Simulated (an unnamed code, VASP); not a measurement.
# PdSeO in VASP and in the unnamed code

INCAR

```
PREC = Accurate
ENCUT = 520
EDIFF = 1E-6
ISMEAR = -1
SIGMA = 0.02
LREAL = F
LASPH = T
NELM = 80
ALGO = Normal
ISIF = 2
LWAVE = F
LCHARG = T
LDIPOL = T
IDIPOL = 3
DIPOL = 0.5 0.5 0.302
GGA = CA
LELF = T
LVHAR = T
LVACPOTAV = T
NBANDS = 18
```

The input KPOINTS:

```
Automatic mesh
0
Gamma
  12 12 1
```

File POSCAR:

```
PdSeO
1.0
    3.1712542349      0.0000000000      0.0000000000
   -1.5856271174      2.7463867293      0.0000000000
    0.0000000000      0.0000000000     29.7664869208
Pd O Se
1 1 1
Direct
    0.3333333333      0.6666666667      0.3100878569
    0.6666666667      0.3333333333      0.3463461745
    0.6666666667      0.3333333333      0.2506263171
```

Input for the unnamed code:

```yaml
crystal:
  lattice:
    - [3.1712542349, 0.0, 0.0]
    - [-1.5856271174, 2.7463867293, 0.0]
    - [0.0, 0.0, 29.7664869208]
  atoms:
    - { symbol: Pd, position: [0.3333333333, 0.6666666667, 0.3100878569] }
    - { symbol: O, position: [0.6666666667, 0.3333333333, 0.3463461745] }
    - { symbol: Se, position: [0.6666666667, 0.3333333333, 0.2506263171] }
  periodic: [true, true, false]
kpoints:
  mp_grid: { grid: [12, 12, 1] }
  band_path:
    path:
      - [0.0, 0.0, 0.0]
      - [0.5, 0.0, 0.0]
      - [0.3333333333, 0.3333333333, 0.0]
      - [0.0333333333, 0.0333333333, 0.0]
      - [0.1666666667, 0.1666666667, 0.0]
      - [0.2, 0.0, 0.0]
    npoints: 1
hamiltonian:
  xc: lda
scf:
  occupations: { method: fermi_dirac, width: 0.02 }
  n_extra_bands: 4
output:
  forces: true
  stress: true
  eigenvalues: true
```

Alike in both runs: task single point; functional LDA; k mesh 12 × 12 × 1; occupations fermi-dirac, width 0.02 eV; no spin polarisation.

|  | VASP | unnamed code |
| --- | --- | --- |
| version | VASP 6.6.1 | unnamed code |
| potentials or method | VASP PAW LDA potentials, release 64 (Pd, O, Se) | plane waves, PAW |
| plane-wave cutoff (eV) | 520 | 420 |
| valence electrons in the cell | 22 | 40 |

```tsv
	VASP	unnamed code	unnamed code less VASP
rms of the force components (eV/Å)	0.242	0.255	+0.0128
```

LDA's correlation is that of Perdew and Zunger in VASP and of Perdew and Wang (1992) in the unnamed code. Atom by atom the forces differ by 0.017 eV/Å (rms over components). VASP's potentials hold 22 valence electrons a cell and the unnamed code's 40, so a difference there can come from the potentials and not from the codes.

How long it took:

|  | VASP | unnamed code |
| --- | --- | --- |
| wall time | not given | 4.3 s |
| run on | 1 core | 4 threads |
| processor | Intel Xeon Platinum 8488C (Sapphire Rapids) | Arm Neoverse V2 |
| launch command | `mpirun -np 1 vasp_std > vasp.out` | `dft run input.yaml --threads 4 --pin off --max-ram 5529MiB --backend cpu --events-out ev --progress --plain --runs-dir out` |

Each time is that of a single run on a host shared with other jobs, which can slow it. A run may also have computed things that aren't shown. The unnamed code was a development build.
